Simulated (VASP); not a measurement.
# TiC (Cm) in VASP: single point with PBEsol

Aim: the single point of TiC with PBEsol.

Program: VASP 6.6.1. These are calculated values, not measurements. Logs are shortened: lines on timing, memory, paths and dates and some standing lists are left out, and cuts for length are marked.

**1. The cell of the first run**

Symmetry: Cm, No. 8, monoclinic system. Conventional cell: a = 5.301 Å, b = 3.060 Å, c = 3.060 Å, α = 90.00°, β = 125.26°, γ = 90.00°. Ti (site symmetry m) has 6 C at 2.07 to 2.27 Å within 2.7 Å. Within 2.7 Å of C (site symmetry m) lie 6 Ti at 2.07 to 2.27 Å.

**2. Single point, PBEsol (atom 1 (Ti) moved by (-0.100, -0.100) A along [1 1 0] and z)**

INCAR reads:

```
PREC = Accurate
ENCUT = 520
EDIFF = 1E-7
ISMEAR = 0
SIGMA = 0.15
LREAL = False
LASPH = True
NELM = 60
ALGO = Normal
ISIF = 2
LWAVE = False
LCHARG = True
GGA = PS
LELF = True
LVHAR = True
NBANDS = 15
```

KPOINTS reads:

```
Automatic mesh
0
Gamma
  18 18 18
```

POSCAR reads:

```
TiC
1.0
    0.0000000000      2.1640000000      2.1640000000
    2.1640000000      0.0000000000      2.1640000000
    2.1640000000      2.1640000000      0.0000000000
Ti C
1 1
Direct
   -0.0231053604     -0.0231053604     -0.0095705537
    0.5000000000      0.5000000000      0.5000000000
```

Potentials or basis: VASP PAW PBE potentials, release 64 (Ti_sv, C).

Launch:

```console
cat potpaw_PBE.64/Ti_sv/POTCAR potpaw_PBE.64/C/POTCAR > POTCAR
mpirun -np 1 vasp_std > vasp.out
```

OUTCAR:

```text
PREC = Accurate
   ENCUT = 520
   EDIFF = 1E-7
   ISMEAR = 0
   LREAL = False
   LASPH = True
   NELM = 60
   ISIF = 2
   GGA = PS

 ion  position               nearest neighbor table
   1  0.977  0.977  0.990-   2 2.07   2 2.10   2 2.10   2 2.24   2 2.24   2 2.27
   2  0.500  0.500  0.500-   1 2.07   1 2.10   1 2.10   1 2.24   1 2.24   1 2.27

  LATTYP: Found a face centered cubic cell.
 ALAT       =     4.3280000000

  Lattice vectors:

 A1 = (   0.0000000000,   2.1640000000,   2.1640000000)
 A2 = (   2.1640000000,   0.0000000000,   2.1640000000)
 A3 = (   2.1640000000,   2.1640000000,   0.0000000000)

Analysis of symmetry for initial positions (statically):
=====================================================================
 Subroutine PRICEL returns:
 Original cell was already a primitive cell.

 Routine SETGRP: Setting up the symmetry group for a
 face centered cubic supercell.

 Subroutine GETGRP returns: Found  2 space group operations
 (whereof  2 operations were pure point group operations)
 out of a pool of 48 trial point group operations.

The static configuration has the point symmetry C_1h.

Analysis of symmetry for dynamics (positions and initial velocities):
=====================================================================
 Subroutine PRICEL returns:
 Original cell was already a primitive cell.

 Routine SETGRP: Setting up the symmetry group for a
 face centered cubic supercell.

 Subroutine GETGRP returns: Found  2 space group operations
 (whereof  2 operations were pure point group operations)
 out of a pool of 48 trial point group operations.

The dynamic configuration has the point symmetry C_1h.

 Subroutine INISYM returns: Found  2 space group operations
 (whereof  2 operations are pure point group operations),
 and found     1 'primitive' translations

----------------------------------------------------------------------------------------

                                     Primitive cell

  volume of cell :      20.2676

  direct lattice vectors                    reciprocal lattice vectors
     0.000000000  2.164000000  2.164000000    -0.231053604  0.231053604  0.231053604
     2.164000000  0.000000000  2.164000000     0.231053604 -0.231053604  0.231053604
     2.164000000  2.164000000  0.000000000     0.231053604  0.231053604 -0.231053604

  length of vectors
     3.060358149  3.060358149  3.060358149     0.400196582  0.400196582  0.400196582

  position of ions in fractional coordinates (direct lattice)
     0.976894640  0.976894640  0.990429446
     0.500000000  0.500000000  0.500000000

  ion indices of the primitive-cell ions
   primitive index   ion index
                 1           1
                 2           2

----------------------------------------------------------------------------------------

 KPOINTS: Automatic mesh

Automatic generation of k-mesh.
 Grid dimensions read from file:
 generate k-points for:   18   18   18

 Generating k-lattice:

  Cartesian coordinates                     Fractional coordinates (reciprocal lattice)
    -0.012836311  0.012836311  0.012836311     0.055555556  0.000000000  0.000000000
     0.012836311 -0.012836311  0.012836311     0.000000000  0.055555556  0.000000000
     0.012836311  0.012836311 -0.012836311     0.000000000  0.000000000  0.055555556

  Length of vectors
     0.022233143  0.022233143  0.022233143

  Shift w.r.t. Gamma in fractional coordinates (k-lattice)
     0.000000000  0.000000000  0.000000000

 Subroutine IBZKPT returns following result:
 ===========================================

 Found   1550 irreducible k-points:

 Following reciprocal coordinates:
            Coordinates               Weight
  0.000000  0.000000  0.000000      1.000000
  0.055556  0.000000  0.000000      4.000000
  0.000000  0.000000  0.055556      2.000000
  0.055556  0.055556  0.055556      2.000000
  0.111111  0.000000  0.000000      4.000000
  0.000000  0.000000  0.111111      2.000000
[... 16 lines left out ...]
  0.444444  0.000000  0.000000      4.000000
  0.000000  0.000000  0.444444      2.000000
 [... further k-points ...]
   k-points           NKPTS =   1550   k-points in BZ     NKDIM =   1550   number of bands    NBANDS=     15
   number of dos      NEDOS =    301   number of ions     NIONS =      2
   total plane-waves  NPLWV =  13824
   dimension x,y,z NGX =    24 NGY =   24 NGZ =   24
   dimension x,y,z NGXF=    48 NGYF=   48 NGZF=   48
   ions per type =               1   1
   NGX,Y,Z   is equivalent  to a cutoff of  13.04, 13.04, 13.04 a.u.
   NGXF,Y,Z  is equivalent  to a cutoff of  26.07, 26.07, 26.07 a.u.
 SYSTEM =  unknown system
   PREC   = accura    normal or accurate (medium, high low for compatibility)
   ISTART =      0    job   : 0-new  1-cont  2-samecut
   ICHARG =      2    charge: 1-file 2-atom 10-const
   ISPIN  =      1    spin polarized calculation?
   LNONCOLLINEAR =      F non collinear calculations
   LSORBIT =      F    spin-orbit coupling
   LASPH  =      T    aspherical Exc in radial PAW
   ENCUT  =  520.0 eV  38.22 Ry    6.18 a.u.   5.69  5.69  5.69*2*pi/ulx,y,z
   NELM   =     60;   NELMIN=  2; NELMDL= -5     # of ELM steps
   EDIFF  = 0.1E-06   stopping-criterion for ELM
   LREAL  =      F    real-space projection
   EDIFFG = 0.1E-05   stopping-criterion for IOM
   NSW    =      0    number of steps for IOM
   IBRION =     -1    ionic relax: 0-MD 1-quasi-New 2-CG
   NFREE  =      0    steps in history (QN), initial steepest desc. (CG)
   ISIF   =      2    stress and relaxation
   ISYM   =      2    0-nonsym 1-usesym 2-fastsym
   POTIM  = 0.5000    time-step for ionic-motion
   TEBEG  =    0.0;   TEEND  =   0.0 temperature during run
   PSTRESS=    0.0 pullay stress
   NELECT =      16.0000    total number of electrons
   NUPDOWN=      -1.0000    fix difference up-down
   EMIN   =  10.00;   EMAX   =-10.00  energy-range for DOS
   EFERMI =   0.00;   METHOD = LEGACY
   ISMEAR =     0;   SIGMA  =   0.15  broadening in eV -4-tet -1-fermi 0-gaus
   EFERMI_NEDOS =   21; number of points for ismear=-14 and -15
   IALGO  =     38    algorithm
   IMIX   =      4    mixing-type and parameters
     AMIX     =   0.40;   BMIX     =  1.00
     AMIX_MAG =   1.60;   BMIX_MAG =  1.00
  volume/ion in A,a.u.               =      10.13        68.39
  Fermi-wavevector in a.u.,A,eV,Ry     =   1.513030  2.859212 31.147275  2.289260
  Thomas-Fermi vector in A             =   2.622876
   LORBIT       =      0    0 simple, 1 ext, 2 COOP (PROOUT), +10 PAW based schemes
   GGA     = PS    functional components
   LHFCALC =     F    Hartree Fock is set to
   AEXX    =    0.0000 exact exchange contribution
   IVDW    =     0    specifies the selected vdW correction
   LEPSILON=     F    determine dielectric tensor
   LRPA    =     F    only Hartree local field effects (RPA)
 non-spin polarized calculation
 Gauss-broadening in eV      SIGMA  =   0.15
  energy-cutoff  :      520.00
  volume of cell :       20.27
 maximum number of plane-waves:       568
   NGX = 11   NGY = 11   NGZ = 11

 number of electron      16.0000000 magnetization

 Free energy of the ion-electron system (eV)
  ---------------------------------------------------
  ext. energy  EPLUGINS =         0.00000000
  ---------------------------------------------------
  free energy    TOTEN  =       -19.70649132 eV

  energy without entropy =      -19.70395352  energy(sigma->0) =      -19.70522242

 E-fermi :   9.4039     XC(G=0): -12.8626

 val. band max:        9.3944708686   @ k =   0.0000   0.2778   0.2778
 cond. band min:       9.4076914220   @ k =   0.0556  -0.0556  -0.0556
 fundamental gap:      0.0132205534
 Fermi energy:         9.4039239633

 k-point     1 :       0.0000    0.0000    0.0000
  band No.  band energies     occupation
      1     -46.9885      2.00000
      2     -23.1187      2.00000
      3     -23.1174      2.00000
      4     -23.1160      2.00000
      5      -3.0320      2.00000
      6       9.4327      0.78585
      7       9.6283      0.03443
      8       9.7525      0.00101
      9      10.3181      0.00000
     10      10.5865      0.00000
     11      11.7092      0.00000
     12      11.9534      0.00000
     13      12.1201      0.00000
     14      19.7461      0.00000
     15      23.1837      0.00000

 k-point     2 :       0.0556    0.0000    0.0000
  band No.  band energies     occupation
      1     -46.9863      2.00000
      2     -23.1334      2.00000
      3     -23.1200      2.00000
      4     -23.1179      2.00000
      5      -2.9612      2.00000
      6       9.0734      1.99817
      7       9.5440      0.18672
      8       9.6940      0.00624
      9      10.2574      0.00000
     10      10.5484      0.00000
     11      11.3830      0.00000
     12      12.4178      0.00000
     13      12.6193      0.00000
     14      19.8727      0.00000
     15      23.2278      0.00000

 k-point     3 :       0.0000    0.0000    0.0556
  band No.  band energies     occupation
      1     -46.9863      2.00000
      2     -23.1338      2.00000
      3     -23.1189      2.00000
      4     -23.1187      2.00000
      5      -2.9612      2.00000
      6       9.0662      1.99855
      7       9.5001      0.36464
      8       9.7661      0.00064
      9      10.3808      0.00000
     10      10.4039      0.00000
     11      11.3791      0.00000
     12      12.3659      0.00000
     13      12.6755      0.00000
     14      19.8712      0.00000
     15      23.2294      0.00000
[... 343 lines left out ...]
 k-point    23 :       0.4444    0.0000    0.0000
  band No.  band energies     occupation
      1     -46.9147      2.00000
      2     -23.6177      2.00000
      3     -23.1677      2.00000
      4     -23.1659      2.00000
      5       0.2560      2.00000
      6       3.7195      2.00000
      7       6.5004      2.00000
      8       6.5784      2.00000
      9      12.1443      0.00000
     10      12.1664      0.00000
     11      13.2919      0.00000
     12      16.5599      0.00000
     13      17.3863      0.00000
     14      18.5671      0.00000
     15      24.4415      0.00000

 k-point    24 :       0.0000    0.0000    0.4444
  band No.  band energies     occupation
      1     -46.9146      2.00000
      2     -23.6189      2.00000
      3     -23.1671      2.00000
      4     -23.1666      2.00000
      5       0.2586      2.00000
      6       3.7202      2.00000
      7       6.5161      2.00000
      8       6.5979      2.00000
      9      12.1510      0.00000
     10      12.1512      0.00000
     11      13.2777      0.00000
     12      16.4894      0.00000
     13      17.3310      0.00000
     14      18.6403      0.00000
     15      24.4531      0.00000

 [... further k-points ...]
[... 5 lines left out ...]
  --------------------------------------------------------------------------------------
  -------------------------------------------------------------------------------------
  Total       -0.5071887     -0.5071887     -0.3287970     -0.1209000     -0.1670718     -0.1670718
  in kB      -40.0939107    -40.0939107    -25.9918173     -9.5572956    -13.2072343    -13.2072390
  external PRESSURE =     -35.3932129 kB  Pullay stress =       0.0000000 kB

 VOLUME and BASIS-vectors are now :
 -----------------------------------------------------------------------------
  energy-cutoff  :      520.00
  volume of cell :       20.27
      direct lattice vectors                 reciprocal lattice vectors
     0.000000000  2.164000000  2.164000000    -0.231053604  0.231053604  0.231053604
     2.164000000  0.000000000  2.164000000     0.231053604 -0.231053604  0.231053604
     2.164000000  2.164000000  0.000000000     0.231053604  0.231053604 -0.231053604

 POSITION                                       TOTAL-FORCE (eV/Angst)
 -----------------------------------------------------------------------------------
      4.25729      4.25729      4.22800         0.589943      0.589943      0.863104
      2.16400      2.16400      2.16400        -0.589943     -0.589943     -0.863104
 -----------------------------------------------------------------------------------
    total drift:                                0.000001      0.000001      0.000006

  FREE ENERGIE OF THE ION-ELECTRON SYSTEM (eV)
  ---------------------------------------------------
  free  energy   TOTEN  =       -19.7064913198 eV

  energy  without entropy=      -19.7039535182  energy(sigma->0) =      -19.70522242
```

It took 2.5 min on 1 thread of Intel Xeon 6975P-C (Granite Rapids), shared host; peak memory 0.56 GiB.

What came out:

* Free energy: -19.7065 eV
* Pressure: -3.5 GPa
* Largest force: 1.200 eV/Å
* Band gap on the k mesh: zero (bands 8 and 9 overlap by 0.50 eV)

Forces on the atoms (eV/Å):
```
Ti   0.590  0.590  0.863
C   -0.590 -0.590 -0.863
```

Stress tensor (GPa, compression positive):
```
-4.01 -0.96 -1.32
-0.96 -4.01 -1.32
-1.32 -1.32 -2.60
```

Levels at points of the mesh, in eV from the Fermi level:
| k point | band 5 | band 6 | band 7 | band 8 | band 9 | band 10 | band 11 | band 12 |
| --- | --- | --- | --- | --- | --- | --- | --- | --- |
| (0.00, 0.00, 0.00) | -12.44 | 0.03 | 0.22 | 0.35 | 0.91 | 1.18 | 2.31 | 2.55 |
| (0.50, 0.00, 0.00) | -8.93 | -5.94 | -2.96 | -2.89 | 2.82 | 2.85 | 4.04 | 7.05 |
| (0.00, 0.00, 0.50) | -8.93 | -5.94 | -2.95 | -2.87 | 2.83 | 2.83 | 4.03 | 6.97 |
| (0.50, 0.50, 0.50) | -8.94 | -5.95 | -3.03 | -3.02 | 2.85 | 2.87 | 4.10 | 8.00 |
| (0.50, 0.50, 0.00) | -10.12 | -3.48 | -1.99 | -0.18 | 0.20 | 2.78 | 3.45 | 3.46 |
| (0.00, 0.50, 0.50) | -10.12 | -3.51 | -2.09 | -0.22 | 0.32 | 2.83 | 3.45 | 3.46 |

Caveat: the cell differs from its parent crystal (atom 1 (Ti) moved by (-0.100, -0.100) A along [1 1 0] and z); the cell stands under tension; the PAW data sets were made with another functional, which shifts forces and pressure a little.
